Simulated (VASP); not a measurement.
# AlGaAs2 (Cm) in VASP: single point with LDA

Aim: the single point of AlGaAs2 with LDA.

Everything below comes from runs of VASP 6.6.1. Logs are shortened: lines on timing, memory, paths and dates and some standing lists are left out, and cuts for length are marked.

**1. The cell of the first run**

Symmetry: Cm, No. 8, monoclinic system. Conventional cell: a = 13.173 Å, b = 3.972 Å, c = 6.878 Å, α = 90.00°, β = 100.05°, γ = 90.00°. Within 3.2 Å of Al (site symmetry m) lie 4 As at 2.43 to 2.44 Å. Within 3.2 Å of Al (site symmetry m) lie 4 As at 2.43 to 2.44 Å. Within 3.2 Å of Ga (site symmetry m) lie 4 As at 2.43 Å. Within 3.2 Å of Ga (site symmetry m) lie 4 As at 2.43 Å. As (site symmetry m) has 1 Ga at 2.43 Å and 3 Al at 2.43 to 2.44 Å within 3.2 Å. As (site symmetry m) has 2 Ga at 2.43 Å and 2 Al at 2.43 to 2.44 Å within 3.2 Å. As (site symmetry m) has 3 Ga at 2.43 Å and 1 Al at 2.44 Å within 3.2 Å. Within 3.2 Å of As (site symmetry m) lie 2 Ga at 2.43 Å and 2 Al at 2.43 Å.

**2. Single point, LDA**

Input file INCAR:

```
PREC     = Accurate       # precision mode
ENCUT    = 500            # plane-wave cutoff, eV
EDIFF    = 1E-6           # SCF threshold, eV
ISMEAR   = 0              # smearing method
SIGMA    = 0.02           # smearing width, eV
LREAL    = False          # projectors in reciprocal space
LASPH    = True           # aspherical terms in the spheres
NELM     = 120            # most SCF steps
ALGO     = Normal         # electronic algorithm
ISIF     = 2              # what is computed and relaxed
LWAVE    = False          # write WAVECAR
LCHARG   = False          # write CHGCAR
GGA      = CA             # functional
NBANDS   = 36             # bands
GGA_COMPAT= False
```

Input file KPOINTS:

```
Automatic mesh
0
Gamma
  8 8 4
```

Input file POSCAR:

```
AlGaAs2
1.0
   -2.8089409600      2.8089409600      0.0000000000
   -2.8087329105     -5.6176738705      2.8072430537
    2.8089259860      2.8089259860      5.6148572846
Al Ga As
2 2 4
Direct
    0.0000144067      0.0000288134     -0.0005011829
    0.7502868820      0.5005737640      0.2498858386
    0.5000278915      0.0000557830      0.5009636895
    0.2497054730      0.4994109461      0.7494956743
    0.1877623798      0.3755247597      0.0620841123
    0.9379770158      0.8759540317      0.3132040390
    0.6872028542      0.3744057085      0.5626261235
    0.4370230968      0.8740461937      0.8122417058
```

Potentials or basis: VASP PAW LDA potentials, release 64 (Al, Ga_d, As).

Launch:

```
$ cat potpaw_LDA.64/Al/POTCAR potpaw_LDA.64/Ga_d/POTCAR potpaw_LDA.64/As/POTCAR > POTCAR
$ mpirun -np 1 vasp_std > vasp.out
```

OUTCAR:

```text
PREC = Accurate
   ENCUT = 500
   EDIFF = 1E-6
   ISMEAR = 0
   LREAL = False
   LASPH = True
   NELM = 120
   ISIF = 2
   GGA = CA

 ion  position               nearest neighbor table
   1  0.000  0.000  0.999-   8 2.43   8 2.43   5 2.44   6 2.44
   2  0.750  0.501  0.250-   5 2.43   5 2.43   6 2.43   7 2.44
   3  0.500  0.000  0.501-   8 2.43   7 2.43   6 2.43   6 2.43
   4  0.250  0.499  0.749-   5 2.43   8 2.43   7 2.43   7 2.43
   5  0.188  0.376  0.062-   4 2.43   2 2.43   2 2.43   1 2.44
   6  0.938  0.876  0.313-   3 2.43   3 2.43   2 2.43   1 2.44
   7  0.687  0.374  0.563-   3 2.43   4 2.43   4 2.43   2 2.44
   8  0.437  0.874  0.812-   3 2.43   4 2.43   1 2.43   1 2.43

  LATTYP: Found a base centered monoclinic cell.
 ALAT       =    13.1731209942
 B/A-ratio  =     0.3015566625
 C/A-ratio  =     0.5221230762
 COS(beta)  =    -0.1745360351

  Lattice vectors:

 A1 = (  -5.6176738705,  -2.8087329105,   2.8072430537)
 A2 = (  -2.8087329105,  -5.6176738705,   2.8072430537)
 A3 = (   2.8089259860,   2.8089259860,   5.6148572846)

Analysis of symmetry for initial positions (statically):
=====================================================================
 Subroutine PRICEL returns:
 Original cell was already a primitive cell.

 Routine SETGRP: Setting up the symmetry group for a
 base centered monoclinic supercell.

 Subroutine GETGRP returns: Found  2 space group operations
 (whereof  2 operations were pure point group operations)
 out of a pool of  4 trial point group operations.

The static configuration has the point symmetry C_1h.

Analysis of symmetry for dynamics (positions and initial velocities):
=====================================================================
 Subroutine PRICEL returns:
 Original cell was already a primitive cell.

 Routine SETGRP: Setting up the symmetry group for a
 base centered monoclinic supercell.

 Subroutine GETGRP returns: Found  2 space group operations
 (whereof  2 operations were pure point group operations)
 out of a pool of  4 trial point group operations.

The dynamic configuration has the point symmetry C_1h.

 Subroutine INISYM returns: Found  2 space group operations
 (whereof  2 operations are pure point group operations),
 and found     1 'primitive' translations

----------------------------------------------------------------------------------------

[... 103 lines left out ...]
   NELM   =    120;   NELMIN=  2; NELMDL= -5     # of ELM steps
   EDIFF  = 0.1E-05   stopping-criterion for ELM
   LREAL  =      F    real-space projection
   EDIFFG = 0.1E-04   stopping-criterion for IOM
   NSW    =      0    number of steps for IOM
   IBRION =     -1    ionic relax: 0-MD 1-quasi-New 2-CG
   NFREE  =      0    steps in history (QN), initial steepest desc. (CG)
   ISIF   =      2    stress and relaxation
   ISYM   =      2    0-nonsym 1-usesym 2-fastsym
   POTIM  = 0.5000    time-step for ionic-motion
   TEBEG  =    0.0;   TEEND  =   0.0 temperature during run
   PSTRESS=    0.0 pullay stress
   NELECT =      52.0000    total number of electrons
   NUPDOWN=      -1.0000    fix difference up-down
   EMIN   =  10.00;   EMAX   =-10.00  energy-range for DOS
   EFERMI =   0.00;   METHOD = LEGACY
   ISMEAR =     0;   SIGMA  =   0.02  broadening in eV -4-tet -1-fermi 0-gaus
   EFERMI_NEDOS =   21; number of points for ismear=-14 and -15
   IALGO  =     38    algorithm
   IMIX   =      4    mixing-type and parameters
     AMIX     =   0.40;   BMIX     =  1.00
     AMIX_MAG =   1.60;   BMIX_MAG =  1.00
  volume/ion in A,a.u.               =      22.15       149.47
  Fermi-wavevector in a.u.,A,eV,Ry     =   1.087901  2.055834 16.102874  1.183528
  Thomas-Fermi vector in A             =   2.224070
   LORBIT       =      0    0 simple, 1 ext, 2 COOP (PROOUT), +10 PAW based schemes
   GGA     = CA    functional components
   LHFCALC =     F    Hartree Fock is set to
   AEXX    =    0.0000 exact exchange contribution
   IVDW    =     0    specifies the selected vdW correction
   LEPSILON=     F    determine dielectric tensor
   LRPA    =     F    only Hartree local field effects (RPA)
 non-spin polarized calculation
 Gauss-broadening in eV      SIGMA  =   0.02
  energy-cutoff  :      500.00
  volume of cell :      177.20
 maximum number of plane-waves:      4539
 NGX is ok and might be reduce to    30
   NGX = 15   NGY = 25   NGZ = 25

 number of electron      52.0000019 magnetization

 Free energy of the ion-electron system (eV)
  ---------------------------------------------------
  ext. energy  EPLUGINS =         0.00000000
  ---------------------------------------------------
  free energy    TOTEN  =       -40.27853376 eV

  energy without entropy =      -40.27853376  energy(sigma->0) =      -40.27853376

 E-fermi :   4.1151     XC(G=0):  -9.6839

 val. band max:        3.9875406754   @ k =   0.0000   0.0000   0.0000
 cond. band min:       5.2153465293   @ k =   0.0000   0.0000   0.0000
 fundamental gap:      1.2278058539
 Fermi energy:         4.1151447331

 k-point     1 :       0.0000    0.0000    0.0000
  band No.  band energies     occupation
      1     -10.8365      2.00000
      2     -10.8134      2.00000
      3     -10.7830      2.00000
      4     -10.7552      2.00000
      5     -10.7552      2.00000
      6     -10.7412      2.00000
[... 925 lines left out ...]
     35       9.5182      0.00000
     36       9.7389      0.00000

 [... further k-points ...]
[... 5 lines left out ...]
  --------------------------------------------------------------------------------------
  -------------------------------------------------------------------------------------
  Total        0.3754461      0.3754461      0.3695644     -0.0074549     -0.0004138     -0.0004138
  in kB        3.3946740      3.3946740      3.3414932     -0.0674048     -0.0037412     -0.0037414
  external PRESSURE =       3.3769471 kB  Pullay stress =       0.0000000 kB

 VOLUME and BASIS-vectors are now :
 -----------------------------------------------------------------------------
  energy-cutoff  :      500.00
  volume of cell :      177.20
      direct lattice vectors                 reciprocal lattice vectors
    -2.808940960  2.808940960  0.000000000    -0.222506230  0.133499829  0.044526936
    -2.808732910 -5.617673870  2.807243054    -0.089006400 -0.089006400  0.089053872
     2.808925986  2.808925986  5.614857285     0.044500258  0.044500258  0.133574924

 POSITION                                       TOTAL-FORCE (eV/Angst)
 -----------------------------------------------------------------------------------
      2.80740      2.80740      5.61212         0.001196      0.001196     -0.000170
     -2.81158     -0.00264      2.80831         0.001376      0.001376      0.001525
      0.00246      2.81141      2.81300        -0.000887     -0.000887     -0.000054
      0.00116      0.00116      5.61028        -0.001546     -0.001546     -0.002822
     -1.40777     -1.40777      1.40278         0.000024      0.000024      0.000878
     -4.21528     -1.40634      4.21761        -0.000971     -0.000971      0.002307
     -1.40154      1.40740      4.21011        -0.000682     -0.000682     -0.000516
     -1.40101     -1.40101      7.01428         0.001489      0.001489     -0.001147
 -----------------------------------------------------------------------------------
    total drift:                                0.000035      0.000047     -0.000364

  FREE ENERGIE OF THE ION-ELECTRON SYSTEM (eV)
  ---------------------------------------------------
  free  energy   TOTEN  =       -40.2785337627 eV

  energy  without entropy=      -40.2785337627  energy(sigma->0) =      -40.27853376
```

stdout:

```text
POSCAR found type information on POSCAR AlGaAs
 POSCAR found :  3 types and       8 ions
 scaLAPACK will be used
 LDA part: xc-table for (Slater(with rela. corr.)+CA(PZ))
 , standard interpolation
 POSCAR, INCAR and KPOINTS ok, starting setup
 FFT: planning ... GRIDC
 FFT: planning ... GRID_SOFT
 FFT: planning ... GRID
 WAVECAR not read
 entering main loop
```

Run time: 7.1 min. Hardware: 1 thread of Intel Xeon 8259CL, shared host; peak memory 0.51 GiB.

Results:

* Free energy: -40.2785 eV
* Pressure: 0.3 GPa
* Largest force: 0.004 eV/Å
* Band gap on the k mesh: 1.23 eV

Forces in eV/Å, atoms in the order of the input:
```
Al   0.001  0.001  0.000
Al   0.001  0.001  0.002
Ga  -0.001 -0.001  0.000
Ga  -0.002 -0.002 -0.003
As   0.000  0.000  0.001
As  -0.001 -0.001  0.002
As  -0.001 -0.001 -0.001
As   0.001  0.001 -0.001
```

Levels at points of the mesh, in eV from the valence-band top:
```
           k point  band 23  band 24  band 25  band 26  band 27  band 28  band 29  band 30
(0.00, 0.00, 0.00)    -1.01    -0.01     0.00     0.00     1.23     1.43     2.36     2.38
(0.50, 0.00, 0.00)    -2.53    -2.49    -1.61    -1.58     2.92     3.03     3.33     3.51
(0.00, 0.50, 0.00)    -0.60    -0.59    -0.59    -0.58     1.25     1.31     1.55     2.27
(0.00, 0.00, 0.50)    -1.15    -1.14    -0.94    -0.94     2.46     2.48     2.80     3.10
(0.50, 0.00, 0.50)    -1.88    -1.88    -1.01    -1.00     1.30     1.41     1.70     2.40
(0.00, 0.50, 0.50)    -1.88    -1.81    -0.67    -0.57     2.08     2.30     2.58     2.96
```
